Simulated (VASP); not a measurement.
K16H (a cell with a defect), 17 atoms in the cell. The cell holds a defect, 17 atoms: a = 10.460 Å, b = 10.460 Å, c = 10.460 Å, α = 90.00°, β = 90.00°, γ = 90.00°. 

* Program: VASP 6.6.1
* Task: single point
* Functional: PBEsol
* Potentials or basis: VASP PAW PBE potentials, release 64 (K_sv, H)
* Cutoff: 400 eV
* k mesh: 2 × 2 × 2
* Occupations: fermi-dirac, width 0.1 eV
* Spin: no spin polarisation
* Dipole correction: no
* Further INCAR settings: ALGO = Normal; EDIFF = 1e-06; NBANDS = 86

Potentials or basis: VASP PAW PBE potentials, release 64 (K_sv, H).

Launch:

```sh
$ cat potpaw_PBE.64/K_sv/POTCAR potpaw_PBE.64/H/POTCAR > POTCAR
$ mpirun -np 1 vasp_std > vasp.out
```

Hardware: 1 thread of Intel(R) Xeon(R) Platinum 8375C CPU @ 2.90GHz (Ice Lake) (shared host).

How long does it take, and how much memory?

It took 12 min on 1 thread of Intel(R) Xeon(R) Platinum 8375C CPU @ 2.90GHz (Ice Lake), with other jobs on the host, peak memory 0.89 GiB. Counts: scf iterations 14, k points 8.
